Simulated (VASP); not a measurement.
LiGe4N3:

```
Li Ge N
1.0
     3.20000    0.00000    0.00000
    -1.60000    2.77128    0.00000
     0.00000    0.00000   12.80000
Li Ge N
1 4 3
Direct
  0.00000 0.00000 0.00000
  0.66667 0.33333 0.17000
  0.33333 0.66667 0.83000
  0.66667 0.33333 0.60000
  0.33333 0.66667 0.40000
  0.33333 0.66667 0.09000
  0.66667 0.33333 0.91000
  0.00000 0.00000 0.50000
```

| Property | Result |
| --- | --- |
| Program | VASP 6.6.1 |
| Task | relaxation of cell and atoms |
| Functional | PBE |
| Potentials or basis | VASP PAW PBE potentials, release 64 (Li_sv, Ge_d, N) |
| Cutoff | 750 eV |
| k mesh | 4 × 4 × 1 |
| Occupations | gaussian, width 0.15 eV |
| Spin | no spin polarisation |

At the start: pressure -5.4 GPa; volume 14.19 Å³/atom.

Problem. Where does the relaxation end?

Solution. Over 14 steps the energy falls by 80.0 meV/atom and the volume is 13.40 Å³/atom (-5.6 %); space group P-3m1 (No. 164, to 0.1 Å) before and after.

Step by step:
```csv
step,energy change (eV),largest force (eV/Å),pressure (GPa),volume (Å³)
1,0.0000,1.7653,-5.39,113.51
2,-0.4038,0.9957,2.31,105.81
3,-0.4041,0.9477,2.12,105.99
4,-0.5381,0.4883,0.58,106.26
5,-0.5386,0.4821,0.51,106.27
6,-0.5748,0.3796,-0.14,106.96
7,-0.5879,0.5984,-0.69,107.65
8,-0.6098,0.3096,0.18,107.46
9,-0.6133,0.3349,0.71,107.34
10,-0.6248,0.1944,0.13,107.95
11,-0.6290,0.2228,-0.47,108.60
12,-0.6344,0.0727,-0.51,108.27
13,-0.6363,0.1313,-0.55,107.94
14,-0.6397,0.0681,0.10,107.19
```

Final structure:
```
Li Ge N
1.0
     3.05791    0.00000    0.00000
    -1.52895    2.64822    0.00000
     0.00000    0.00000   13.23623
Li Ge N
1 4 3
Direct
  0.00000 0.00000 0.00000
  0.66667 0.33333 0.18028
  0.33333 0.66667 0.81972
  0.66667 0.33333 0.60164
  0.33333 0.66667 0.39836
  0.33333 0.66667 0.10866
  0.66667 0.33333 0.89134
  0.00000 0.00000 0.50000
```

Caveat: the k points lie up to 0.59 Å⁻¹ apart in the final cell, too coarse for converged energies and pressures of a metal; the relaxation stopped at a loose force limit of 0.08 eV/Å, so its end isn't a converged minimum.

Cost: the PBE cell relaxation behind this (8 atoms in its input) took 13 min of wall time on one MPI rank of Intel Xeon 8481C. The command was `mpirun -np 1 vasp_std > vasp.out`. The host was shared with other jobs.
